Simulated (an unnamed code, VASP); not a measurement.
**One calculation of PtS2, two programs**

```
Pt S
1.0
     4.44887    0.00000    0.00000
     0.00000    8.09107    0.00000
     0.00000    0.00000    4.19774
Pt S
2 4
Direct
  0.50000 0.00000 0.50000
  0.00000 0.50000 0.50000
  0.35205 0.26915 0.50000
  0.64795 0.73085 0.50000
  0.85205 0.23085 0.50000
  0.14795 0.76915 0.50000
```

Alike in both runs: task relaxation of cell and atoms; functional PBE; k mesh 4 × 2 × 4; occupations gaussian, width 0.1 eV; no spin polarisation.

|  | VASP | unnamed code |
| --- | --- | --- |
| version | VASP 6.6.1 | unnamed code |
| potentials or method | VASP PAW PBE potentials, release 64 (Pt, S), cutoff 600 eV | scalar-relativistic, plane waves, PAW |
| valence electrons in the cell | 44 | 60 |

|  | VASP | unnamed code | unnamed code less VASP |
| --- | --- | --- | --- |
| gap on the k mesh at the Fermi level, each at its own relaxed structure (eV) | none | none | - |
| relaxed volume (Å³/atom) | 17.28 | 18.89 | +1.610 |
| relaxed length of the cell vector where the two differ most in proportion (Å) | 6.687 | 8.325 | +1.6386 |

A gap of «none» marks a metal or a gap that the smearing closes. One of these differences is far larger than is usual between the two programs; its cause wasn't traced. VASP's potentials hold 44 valence electrons a cell and the unnamed code's 60, so a difference there can come from the potentials and not from the codes.

The k mesh is coarse, so the values compare programs but aren't converged. Neither program's run includes spin-orbit coupling. Noted on VASP's run: the volume moved by over 15 %.

Time and hardware:

- unnamed code: 73 s of wall time on 1 thread of an Arm Neoverse V2, started by `dft run input.yaml --threads 1 --pin off --max-ram 2560MiB --backend cpu --events-out ev --progress --plain --runs-dir out`.

Each run was timed once on a host shared with other jobs, which can slow it. The unnamed code's time covers its whole relaxation, of 13 steps. The unnamed code was a development build.
